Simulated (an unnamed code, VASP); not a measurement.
MgS in VASP and in the unnamed code

```
Mg S
1.0
     0.00000    2.76950    2.76950
     2.76950    0.00000    2.76950
     2.76950    2.76950    0.00000
Mg S
1 1
Direct
  0.00000 0.00000 0.00000
  0.25000 0.25000 0.25000
```

Alike in both runs: task single point; functional r2SCAN; dispersion D3(BJ); k mesh 8 × 8 × 8; occupations gaussian, width 0.02 eV; no spin polarisation.

|  | VASP | unnamed code |
| --- | --- | --- |
| version | VASP 6.6.1 | unnamed code |
| potentials or method | VASP PAW PBE potentials, release 64 (Mg, S) | scalar-relativistic, plane waves, PAW |
| plane-wave cutoff (eV) | 660 | 500 |
| valence electrons in the cell | 8 | 16 |

VASP gave:

```
gap on the k mesh at the Fermi level (eV) : 4.27
least direct gap on the mesh (eV)         : 4.49
pressure (GPa)                            : 3.2
```

Question: What did the unnamed code give for the same quantities?

Answer: gap on the k mesh at the Fermi level (eV): 4.27; least direct gap on the mesh (eV): 4.50; pressure (GPa): 3.5.

VASP's potentials were made for PBE, not for r2SCAN. VASP's potentials hold 8 valence electrons a cell and the unnamed code's 16, so a difference there can come from the potentials and not from the codes. The unnamed code's warnings: dispersion damping borrowed.

Cost of the runs:

|  | VASP | unnamed code |
| --- | --- | --- |
| wall time | not given | 7.2 s |
| run on | 1 core | 1 thread |
| processor | Intel Xeon 8259CL | Intel Xeon at 2.5 GHz (Skylake/Cascade Lake) |
| launch command | `mpirun -np 1 vasp_std > vasp.out` | `dft run input.yaml --threads 1 --pin off --max-ram 2560MiB --backend cpu --events-out ev --progress --plain --runs-dir out` |

Each time is that of a single run on a shared host, so it is rough. A run may also have computed things that aren't shown. The unnamed code was a development build.
